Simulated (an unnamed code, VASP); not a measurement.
## SrCl2 in VASP and in the unnamed code

Contents of INCAR:

```
PREC = Accurate
ENCUT = 520
EDIFF = 1E-6
ISMEAR = 0
SIGMA = 0.05
LREAL = F
LASPH = T
NELM = 100
ALGO = Normal
ISIF = 2
LWAVE = F
LCHARG = F
NBANDS = 46
```

File KPOINTS:

```
regular mesh
0
Gamma
  5 5 2
```

Contents of POSCAR:

```
SrCl2
1.0
    3.4855000000     -3.4855000000      0.0000000000
    3.4855000000      0.0000000000     -3.4855000000
    7.5483502692      7.5483502692      7.5483502692
Sr Cl
3 6
Direct
    0.6666666667      0.6666666667      0.1539342340
    0.0000000000      0.0000000000      0.7696096025
    0.3333333333      0.3333333333      0.4617719182
    0.6666666667      0.6666666667      0.3848124972
    1.0000000000      0.0000000000      0.0769748129
    0.3333333333      0.3333333333      0.6926501814
    0.6666666667      0.6666666667      0.8465690235
    1.0000000000      1.0000000000      0.5387313393
    0.3333333333      0.3333333333      0.2308936551
```

Input for the unnamed code:

```yaml
crystal:
  lattice:
    - [3.4855, -3.4855, 0.0]
    - [3.4855, 0.0, -3.4855]
    - [7.5483502692, 7.5483502692, 7.5483502692]
  atoms:
    - { symbol: Sr, position: [0.6666666667, 0.6666666667, 0.153934234] }
    - { symbol: Sr, position: [0.0, 0.0, 0.7696096025] }
    - { symbol: Sr, position: [0.3333333333, 0.3333333333, 0.4617719182] }
    - { symbol: Cl, position: [0.6666666667, 0.6666666667, 0.3848124972] }
    - { symbol: Cl, position: [1.0, 0.0, 0.0769748129] }
    - { symbol: Cl, position: [0.3333333333, 0.3333333333, 0.6926501814] }
    - { symbol: Cl, position: [0.6666666667, 0.6666666667, 0.8465690235] }
    - { symbol: Cl, position: [1.0, 1.0, 0.5387313393] }
    - { symbol: Cl, position: [0.3333333333, 0.3333333333, 0.2308936551] }
basis:
  ecutwfc: 420
kpoints:
  mp_grid: { grid: [5, 5, 2] }
hamiltonian:
  xc: lda
scf:
  occupations: { method: gaussian, width: 0.05 }
output:
  forces: true
  stress: true
  eigenvalues: true
```

Alike in both runs: task single point; functional LDA; k mesh 5 × 5 × 2; occupations gaussian, width 0.05 eV; no spin polarisation.

|  | VASP | unnamed code |
| --- | --- | --- |
| version | VASP 6.6.1 | unnamed code |
| potentials or method | VASP PAW LDA potentials, release 64 (Sr_sv, Cl) | scalar-relativistic, plane waves, PAW |
| plane-wave cutoff (eV) | 520 | 420 |
| valence electrons in the cell | 72 | 72 |

The unnamed code gave:

| Property | Result |
| --- | --- |
| gap on the k mesh at the Fermi level (eV) | 4.70 |
| least direct gap on the mesh (eV) | 4.89 |
| pressure (GPa) | -3.3 |
| traceless stress, the component that is largest in VASP (GPa) | 0.22 |
| rms of the force components (eV/Å) | 0.047 |

**Question.** What did VASP give for the same quantities?

**Answer.** gap on the k mesh at the Fermi level (eV): 4.71; least direct gap on the mesh (eV): 4.90; pressure (GPa): -3.2; traceless stress, the component that is largest in VASP (GPa): 0.20; rms of the force components (eV/Å): 0.048.

LDA's correlation is that of Perdew and Zunger in VASP and of Perdew and Wang (1992) in the unnamed code. Atom by atom the forces differ by 0.004 eV/Å (rms over components).

Time and hardware:

- unnamed code: 8.8 s of wall time on 2 threads (processor not recorded), started by `dft run input.yaml --threads 2 --pin off --max-ram 2560MiB --backend cpu --events-out ev --progress --plain --runs-dir out`.

Each run was timed once on a host shared with other jobs, which can slow it. A time includes anything else that the run computed. The unnamed code was a development build. These times show the scale of the cost.
